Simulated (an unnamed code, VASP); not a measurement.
**One calculation of Ca2CuS2O2, two programs**

INCAR

```
ALGO = Normal ; EDIFF = 1E-6
ENCUT = 820 ; GGA = PE
GGA_COMPAT = F ; ISIF = 2
ISMEAR = 0 ; LASPH = T
LCHARG = F ; LREAL = F
LWAVE = F ; NBANDS = 40
NELM = 120 ; PREC = Accurate
SIGMA = 0.05
```

Contents of KPOINTS:

```
k-points
0
Gamma
  6 6 3
```

POSCAR

```
Ca2CuS2O2
1.0
    3.8624990000      0.0000000000      0.0000000000
    0.0000000000      3.8624990000      0.0000000000
    0.0000000000      0.0000000000      7.7454740000
Ca Cu S O
2 1 2 2
Direct
    0.5000000000      0.5000000000      0.7081120000
    0.5000000000      0.5000000000      0.2918880000
    0.0000000000      0.0000000000      0.5000000000
    0.0000000000      0.0000000000      0.8616880000
    0.0000000000      0.0000000000      0.1383120000
    0.0000000000      0.5000000000      0.5000000000
    0.5000000000      0.0000000000      0.5000000000
```

Input for the unnamed code:

```yaml

crystal:
  lattice:
    - [3.862499, 0.0, 0.0]
    - [0.0, 3.862499, 0.0]
    - [0.0, 0.0, 7.745474]
  atoms:
    - { symbol: Ca, position: [0.5, 0.5, 0.708112] }
    - { symbol: Ca, position: [0.5, 0.5, 0.291888] }
    - { symbol: Cu, position: [0.0, 0.0, 0.5] }
    - { symbol: S, position: [0.0, 0.0, 0.861688] }
    - { symbol: S, position: [0.0, 0.0, 0.138312] }
    - { symbol: O, position: [0.0, 0.5, 0.5] }
    - { symbol: O, position: [0.5, 0.0, 0.5] }
kpoints:
  mp_grid: { grid: [6, 6, 3] }
hamiltonian:
  xc: pbe
scf:
  occupations: { method: gaussian, width: 0.05 }
basis:
  ecutwfc: 510
output:
  forces: true
```

Alike in both runs: task single point; functional PBE; k mesh 6 × 6 × 3; occupations gaussian, width 0.05 eV; no spin polarisation.

|  | VASP | unnamed code |
| --- | --- | --- |
| version | VASP 6.6.1 | unnamed code |
| potentials or method | VASP PAW PBE potentials, release 64 (Ca_sv, Cu_sv_GW, S, O), cutoff 820 eV | plane waves, PAW |
| valence electrons in the cell | 63 | 63 |

The unnamed code gave:

| Item | Value |
| --- | --- |
| rms of the force components (eV/Å) | 0.039 |

Problem. Which values does VASP return?

Solution. rms of the force components (eV/Å): 0.016.

Atom by atom the forces differ by 0.031 eV/Å (rms over components). With one functional, cell and mesh, what is left measures potentials, basis and numerics.
